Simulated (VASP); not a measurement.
# O (C2/m) in VASP: notebook

O is run at these levels: LDA; tasks: single point.

All numbers are computed with VASP 6.6.1; they aren't measurements. Logs are shortened: lines on timing, memory, paths and dates and some standing lists are left out, and cuts for length are marked.

### Step 1. The cell of the first run

Symmetry: C2/m, No. 12, monoclinic system. The conventional cell has a = 5.759 Å, b = 3.358 Å, c = 4.406 Å, α = 90.00°, β = 123.29°, γ = 90.00°. O (site symmetry m) has 1 O at 1.23 Å within 1.7 Å.

### Step 2. Single point, LDA

INCAR

```
SYSTEM = O
  PREC = Accurate
  ENCUT = 600
  EDIFF = 1E-6
  ISMEAR = -1
  SIGMA = 0.05
  LREAL = .FALSE.
  LASPH = .TRUE.
  NELM = 120
  ALGO = Normal
  ISIF = 2
  LWAVE = .FALSE.
  LCHARG = .FALSE.
  GGA = CA
  NBANDS = 13
  GGA_COMPAT = .FALSE.
```

KPOINTS

```
Automatic mesh
0
G
  8 8 6
  0 0 0
```

POSCAR

```
O
1.0
    2.8796335193     -1.6788806745      0.0000000000
    2.8796335193      1.6788806745      0.0000000000
   -2.4181993637      0.0000000000      3.6831617545
O
2
Direct
    0.0254500000      0.0254500000      0.1555700000
    0.9745500000      0.9745500000      0.8444300000
```

Potentials or basis: VASP PAW LDA potentials, release 64 (O).

Command:

```console
> cat potpaw_LDA.64/O/POTCAR > POTCAR
> mpirun -np 1 vasp_std > vasp.out
```

OUTCAR:

```text
SYSTEM = O
   PREC = Accurate
   ENCUT = 600
   EDIFF = 1E-6
   ISMEAR = -1
   LREAL = .FALSE.
   LASPH = .TRUE.
   NELM = 120
   ISIF = 2
   GGA = CA

 ion  position               nearest neighbor table
   1  0.025  0.025  0.156-   2 1.23
   2  0.975  0.975  0.844-   1 1.23

  LATTYP: Found a base centered monoclinic cell.
 ALAT       =     5.7592670386
 B/A-ratio  =     0.5830188679
 C/A-ratio  =     0.7650384013
 COS(beta)  =    -0.5488348134

  Lattice vectors:

 A1 = (   2.8796335193,  -1.6788806745,   0.0000000000)
 A2 = (   2.8796335193,   1.6788806745,   0.0000000000)
 A3 = (  -2.4181993637,   0.0000000000,   3.6831617545)

Analysis of symmetry for initial positions (statically):
=====================================================================
 Subroutine PRICEL returns:
 Original cell was already a primitive cell.

 Routine SETGRP: Setting up the symmetry group for a
 base centered monoclinic supercell.

 Subroutine GETGRP returns: Found  4 space group operations
 (whereof  4 operations were pure point group operations)
 out of a pool of  4 trial point group operations.

The static configuration has the point symmetry C_2h.

Analysis of symmetry for dynamics (positions and initial velocities):
=====================================================================
 Subroutine PRICEL returns:
 Original cell was already a primitive cell.

 Routine SETGRP: Setting up the symmetry group for a
 base centered monoclinic supercell.

 Subroutine GETGRP returns: Found  4 space group operations
 (whereof  4 operations were pure point group operations)
 out of a pool of  4 trial point group operations.

The dynamic configuration has the point symmetry C_2h.

 Subroutine INISYM returns: Found  4 space group operations
 (whereof  4 operations are pure point group operations),
 and found     1 'primitive' translations

----------------------------------------------------------------------------------------

                                     Primitive cell

  volume of cell :      35.6129

  direct lattice vectors                    reciprocal lattice vectors
     2.879633519 -1.678880675  0.000000000     0.173633206 -0.297817473  0.113999801
     2.879633519  1.678880675  0.000000000     0.173633206  0.297817473  0.113999801
    -2.418199364  0.000000000  3.683161754     0.000000000  0.000000000  0.271505860

  length of vectors
     3.333306095  3.333306095  4.406060448     0.363097359  0.363097359  0.271505860
[... 89 lines left out ...]
   POTIM  = 0.5000    time-step for ionic-motion
   TEBEG  =    0.0;   TEEND  =   0.0 temperature during run
   PSTRESS=    0.0 pullay stress
   NELECT =      12.0000    total number of electrons
   NUPDOWN=      -1.0000    fix difference up-down
   EMIN   =  10.00;   EMAX   =-10.00  energy-range for DOS
   EFERMI =   0.00;   METHOD = LEGACY
   ISMEAR =    -1;   SIGMA  =   0.05  broadening in eV -4-tet -1-fermi 0-gaus
   EFERMI_NEDOS =   21; number of points for ismear=-14 and -15
   IALGO  =     38    algorithm
   IMIX   =      4    mixing-type and parameters
     AMIX     =   0.40;   BMIX     =  1.00
     AMIX_MAG =   1.60;   BMIX_MAG =  1.00
  volume/ion in A,a.u.               =      17.81       120.16
  Fermi-wavevector in a.u.,A,eV,Ry     =   1.139198  2.152772 17.657268  1.297773
  Thomas-Fermi vector in A             =   2.275902
   LORBIT       =      0    0 simple, 1 ext, 2 COOP (PROOUT), +10 PAW based schemes
   GGA     = CA    functional components
   LHFCALC =     F    Hartree Fock is set to
   AEXX    =    0.0000 exact exchange contribution
   IVDW    =     0    specifies the selected vdW correction
   LEPSILON=     F    determine dielectric tensor
   LRPA    =     F    only Hartree local field effects (RPA)
 non-spin polarized calculation
  energy-cutoff  :      600.00
  volume of cell :       35.61
 maximum number of plane-waves:      1206
   NGX = 13   NGY = 13   NGZ = 17

 number of electron      12.0000003 magnetization

 Free energy of the ion-electron system (eV)
  ---------------------------------------------------
  ext. energy  EPLUGINS =         0.00000000
  ---------------------------------------------------
  free energy    TOTEN  =        -9.97185363 eV

  energy without entropy =       -9.91770757  energy(sigma->0) =       -9.94478060

 E-fermi :  -2.3432     XC(G=0):  -7.9707

 val. band max:       -2.3433765847   @ k =   0.3750   0.3750   0.1667
 cond. band min:      -2.3388465431   @ k =   0.2500  -0.0000   0.3333
 fundamental gap:      0.0045300416
 Fermi energy:        -2.3432225267

 k-point     1 :       0.0000    0.0000    0.0000
  band No.  band energies     occupation
      1     -28.2744      2.00000
      2     -15.7120      2.00000
      3      -9.9697      2.00000
      4      -8.4314      2.00000
      5      -8.3952      2.00000
      6      -2.4353      1.72637
      7      -2.1624      0.05237
      8       4.0031      0.00000
      9       7.6003      0.00000
     10      11.3971      0.00000
     11      12.5963      0.00000
     12      15.2754      0.00000
     13      16.2607      0.00000
[... 354 lines left out ...]
  band No.  band energies     occupation
      1     -28.2105      2.00000
      2     -15.8670      2.00000
      3      -9.5849      2.00000
      4      -8.9207      2.00000
      5      -8.4970      2.00000
      6      -2.4120      1.59672
      7      -2.1706      0.06145
      8       5.2904      0.00000
      9       7.3984      0.00000
     10       9.3033      0.00000
     11      11.1120      0.00000
     12      15.7004      0.00000
     13      16.7658      0.00000

 [... further k-points ...]

------------------------ aborting loop because EDIFF is reached ----------------------------------------

  FORCE on cell =-STRESS in cart. coord.  units (eV):
  Direction    XX          YY          ZZ          XY          YZ          ZX
  --------------------------------------------------------------------------------------
  -------------------------------------------------------------------------------------
  Total       -0.6581256     -1.1684619     -1.9315144      0.0000000      0.0000000      0.5443169
  in kB      -29.6081666    -52.5674981    -86.8961818      0.0000000      0.0000000     24.4880694
  external PRESSURE =     -56.3572822 kB  Pullay stress =       0.0000000 kB

 VOLUME and BASIS-vectors are now :
 -----------------------------------------------------------------------------
  energy-cutoff  :      600.00
  volume of cell :       35.61
      direct lattice vectors                 reciprocal lattice vectors
     2.879633519 -1.678880675  0.000000000     0.173633206 -0.297817473  0.113999801
     2.879633519  1.678880675  0.000000000     0.173633206  0.297817473  0.113999801
    -2.418199364  0.000000000  3.683161754     0.000000000  0.000000000  0.271505860

 POSITION                                       TOTAL-FORCE (eV/Angst)
 -----------------------------------------------------------------------------------
     -0.22963      0.00000      0.57299         0.470528      0.000000     -0.803884
      3.57069      0.00000      3.11017        -0.470528      0.000000      0.803884
 -----------------------------------------------------------------------------------
    total drift:                                0.000000      0.000000      0.000000

  FREE ENERGIE OF THE ION-ELECTRON SYSTEM (eV)
  ---------------------------------------------------
  free  energy   TOTEN  =        -9.9718536307 eV

  energy  without entropy=       -9.9177075677  energy(sigma->0) =       -9.94478060
```

Wall time 31 s (1 thread of Intel Xeon (Emerald Rapids), shared host); peak memory 0.17 GiB.

Results:

```yaml
Free_energy: -9.9719 eV
Pressure: -5.6 GPa
Largest_force: 0.931 eV/Å
Band_gap_on_the_k_mesh: zero (bands 6 and 7 overlap by 0.31 eV)
```

Forces on the atoms (eV/Å):
```
O    0.471  0.000 -0.804
O   -0.471  0.000  0.804
```

Stress tensor (GPa, compression positive):
```
-2.96  0.00  2.45
 0.00 -5.26  0.00
 2.45  0.00 -8.69
```

Caveat: the standard files for N, O and F lose accuracy on very short bonds; spin is off for a triplet molecule; the stress differs along the axes, from -9 to -3 GPa.

### Step 3. Single point, LDA

This run uses another cell than the first one, of 17.29 Å³/atom.

INCAR

```
PREC = Accurate ; ENCUT = 600
EDIFF = 1E-6 ; ISMEAR = -1
SIGMA = 0.05 ; LREAL = False
LASPH = True ; NELM = 120
ALGO = Normal ; ISIF = 2
LWAVE = False ; LCHARG = False
GGA = CA ; NBANDS = 13
GGA_COMPAT = False
```

KPOINTS

```
regular mesh
0
Gamma
  8 8 6
```

POSCAR

```
O
1.0
    2.8514000000     -1.6624200000      0.0000000000
    2.8514000000      1.6624200000      0.0000000000
   -2.3944900000      0.0000000000      3.6470500000
O
2
Direct
    0.0254500000      0.0254500000      0.1555700000
    0.9745500000      0.9745500000      0.8444300000
```

Potentials or basis: VASP PAW LDA potentials, release 64 (O).

Command:

```console
> cat potpaw_LDA.64/O/POTCAR > POTCAR
> mpirun -np 1 vasp_std > vasp.out
```

Wall time 47 s (1 thread of Intel Xeon 8481C, shared host); peak memory 0.17 GiB.

The run converged. Its results:

- Free energy: -10.0014 eV
- Pressure: -4.3 GPa
- Largest force: 0.156 eV/Å
- Band gap on the k mesh: zero (bands 6 and 7 overlap by 0.33 eV)

Forces on the atoms (eV/Å):
```
O    0.156  0.000  0.006
O   -0.156  0.000 -0.006
```

Stress tensor (GPa, compression positive):
```
-2.37  0.00  0.86
 0.00 -5.60  0.00
 0.86  0.00 -4.77
```

Levels at points of the mesh, in eV from the Fermi level:
| k point | band 4 | band 5 | band 6 | band 7 | band 8 | band 9 |
| --- | --- | --- | --- | --- | --- | --- |
| (0.00, 0.00, 0.00) | -6.27 | -6.23 | -0.10 | 0.19 | 6.38 | 10.31 |
| (0.50, 0.00, 0.00) | -7.26 | -6.40 | -0.28 | 0.13 | 9.48 | 10.51 |
| (0.50, 0.50, 0.00) | -7.03 | -6.62 | -0.02 | 0.38 | 9.59 | 10.23 |
| (0.00, 0.00, 0.50) | -6.36 | -6.34 | 0.13 | 0.33 | 6.62 | 7.87 |
| (0.50, 0.00, 0.50) | -6.87 | -6.54 | -0.60 | 0.15 | 8.18 | 10.32 |
| (0.50, 0.50, 0.50) | -7.10 | -6.50 | -0.32 | 0.06 | 7.85 | 10.32 |

Caveat: the standard files for N, O and F lose accuracy on very short bonds; spin is off for a triplet molecule; the cell stands under tension.

### Step 4. Single point, LDA

This run uses another cell than the first one, of 18.33 Å³/atom.

INCAR

```
  PREC = Accurate
  ENCUT = 600
  EDIFF = 1E-6
  ISMEAR = -1
  SIGMA = 0.05
  LREAL = False
  LASPH = True
  NELM = 120
  ALGO = Normal
  ISIF = 2
  LWAVE = False
  LCHARG = False
  NBANDS = 13
  GGA_COMPAT = False
```

KPOINTS is that of step 3.

POSCAR

```
O
1.0
    2.9073240019     -1.6950247483      0.0000000000
    2.9073240019      1.6950247483      0.0000000000
   -2.4414527072      0.0000000000      3.7185789440
O
2
Direct
    0.0254500000      0.0254500000      0.1555700000
    0.9745500000      0.9745500000      0.8444300000
```

Command:

```console
> cat potpaw_LDA.64/O/POTCAR > POTCAR
> mpirun -np 1 vasp_std > vasp.out
```

It took 26 s on 1 thread of Intel Xeon 8481C, shared host; peak memory 0.17 GiB.

The run converged. Its results:

```yaml
Free_energy: -9.9339 eV
Pressure: -6.8 GPa
Largest_force: 1.705 eV/Å
Band_gap_on_the_k_mesh: zero (bands 6 and 7 overlap by 0.29 eV)
```

Forces in eV/Å, atoms in the order of the input:
```
O    0.752  0.000 -1.530
O   -0.752  0.000  1.530
```

Stress tensor (GPa, compression positive):
```
 -3.45   0.00   3.81
  0.00  -4.93   0.00
  3.81   0.00 -12.04
```

Levels at points of the mesh, in eV from the Fermi level:
| k point | band 4 | band 5 | band 6 | band 7 | band 8 | band 9 |
| --- | --- | --- | --- | --- | --- | --- |
| (0.00, 0.00, 0.00) | -5.92 | -5.88 | -0.09 | 0.17 | 6.32 | 9.60 |
| (0.50, 0.00, 0.00) | -6.96 | -6.03 | -0.25 | 0.12 | 9.14 | 10.08 |
| (0.50, 0.50, 0.00) | -6.81 | -6.24 | -0.01 | 0.34 | 8.98 | 10.25 |
| (0.00, 0.00, 0.50) | -6.00 | -5.98 | 0.12 | 0.30 | 6.37 | 7.87 |
| (0.50, 0.00, 0.50) | -6.67 | -6.16 | -0.53 | 0.13 | 7.77 | 10.26 |
| (0.50, 0.50, 0.50) | -6.77 | -6.12 | -0.28 | 0.06 | 7.56 | 10.23 |

Caveat: the standard files for N, O and F lose accuracy on very short bonds; spin is off for a triplet molecule; the stress differs along the axes, from -12 to -3 GPa; forces of over 1 eV/Å act on the atoms, so gaps and moduli don't describe the material at rest.

### Step 5. Summary

| cell | gap on the mesh (eV) | pressure (GPa) | largest force (eV/Å) |
| --- | --- | --- | --- |
| a = 3.333, b = 3.333, c = 4.406 Å, angles 118.3, 118.3, 60.5°, 2 atoms | none | -5.6 | 0.93 |
| a = 3.301, b = 3.301, c = 4.363 Å, angles 118.3, 118.3, 60.5°, 2 atoms | none | -4.3 | 0.16 |
| a = 3.365, b = 3.365, c = 4.448 Å, angles 118.3, 118.3, 60.5°, 2 atoms | none | -6.8 | 1.70 |

Alike in all rows: task single point; level LDA; potentials or basis VASP PAW LDA potentials, release 64 (O); no spin polarisation; k mesh 8 × 8 × 6; cutoff (eV) 600; smearing fermi-dirac 0.05 eV.

Caveats: the standard files for N, O and F lose accuracy on very short bonds; spin is off for a triplet molecule; the stress differs along the axes, from -9 to -3 GPa (at least some runs); the cell stands under tension (at least some runs); the stress differs along the axes, from -12 to -3 GPa (at least some runs); forces of over 1 eV/Å act on the atoms, so gaps and moduli don't describe the material at rest (at least some runs).

Absolute energies hang on the potentials; compare differences alone.
